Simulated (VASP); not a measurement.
A run of VASP 6.6.1 is set up as follows.

The input INCAR:

```
PREC = Accurate
ENCUT = 500
EDIFF = 1E-7
ISMEAR = 0
SIGMA = 0.05
LREAL = False
LASPH = True
NELM = 120
ALGO = Normal
ISIF = 3
LWAVE = False
LCHARG = False
GGA = PS
IBRION = 2
NSW = 80
EDIFFG = -0.03
GGA_COMPAT = False
NELMIN = 4
```

KPOINTS

```
regular mesh
0
Gamma
  8 8 8
```

The input POSCAR:

```
Sb
1.0
    3.1600000000      0.0000000000      0.0000000000
    0.0000000000      3.1600000000      0.0000000000
    0.0000000000      0.0000000000      3.1600000000
Sb
1
Direct
    0.0000000000      0.0000000000      0.0000000000
```

Potentials or basis: VASP PAW PBE potentials, release 64 (Sb).

Run with:

```bash
$ cat potpaw_PBE.64/Sb/POTCAR > POTCAR
$ mpirun -np 1 vasp_std > vasp.out
```

Question: What does it give for the relaxed volume?

Answer: 28.95 Å³/atom.

Question: Estimate the space group after relaxing (to 0.1 Å).

Answer: Pm-3m (No. 221).

The path:
| step | energy change (eV) | largest force (eV/Å) | pressure (GPa) | volume (Å³) |
| --- | --- | --- | --- | --- |
| 1 | 0.0000 | 0.0000 | -4.63 | 31.55 |
| 2 | -0.0262 | 0.0000 | 3.57 | 27.57 |
| 3 | -0.0410 | 0.0000 | -0.01 | 28.95 |

Caveat: the PAW data sets were made with another functional, which shifts forces and pressure a little; an odd number of electrons without spin polarisation forces a metal; a magnetic or distorted state may lie lower.

Cost: the PBEsol cell relaxation behind this took 16 s on one MPI rank of Intel Xeon (Emerald Rapids). The host was shared with other jobs.
